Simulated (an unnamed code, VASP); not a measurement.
One calculation of SiC8, two programs

```
C Si
1.0
     4.93130    0.00000    0.00000
    -2.46565    4.27064    0.00000
     0.00000    0.00000   17.40003
C Si
8 1
Direct
  0.33333 0.16667 0.22989
  0.33333 0.66667 0.22989
  0.83333 0.16667 0.22989
  0.83333 0.66667 0.22989
  0.16667 0.33333 0.22988
  0.16667 0.83333 0.22988
  0.66667 0.33333 0.22988
  0.66667 0.83333 0.22988
  0.50000 0.25000 0.37356
```

Alike in both runs: task single point; functional PBE; dispersion D3(BJ); k mesh 6 × 6 × 1; occupations gaussian, width 0.1 eV; collinear spin.

```csv
,VASP,unnamed code
version,VASP 6.6.1,unnamed code
potentials or method,"VASP PAW PBE potentials, release 64 (C, Si)","scalar-relativistic, plane waves, PAW"
plane-wave cutoff (eV),520,420
valence electrons in the cell,36,36
```

```tsv
	VASP	unnamed code	unnamed code less VASP
gap on the k mesh at the Fermi level (eV)	none	none	-
rms of the force components (eV/Å)	0.269	0.269	-0.0001
net moment per atom (μB)	0.21	0.21	0.000
size of the moment on the site where the two differ most (μB)	0.48	0.63	+0.150
work function, face that differs most (eV)	3.55	3.55	-0.001
```

Site moments also hang on the region over which each program counts them. Atom by atom the forces differ by 0.001 eV/Å (rms over components). A gap of «none» marks a metal or a gap that the smearing closes. The unnamed code's warnings: structure snapped to symmetry.

How long it took:

- unnamed code: 45 s of wall time on 1 thread of an Arm Neoverse V1, started by `dft run input.yaml --threads 1 --pin off --max-ram 3072MiB --backend cpu --events-out ev --progress --plain --runs-dir out`.

Each time is that of a single run on a shared host, so it is rough. A run may also have computed things that aren't shown. The unnamed code was a development build.
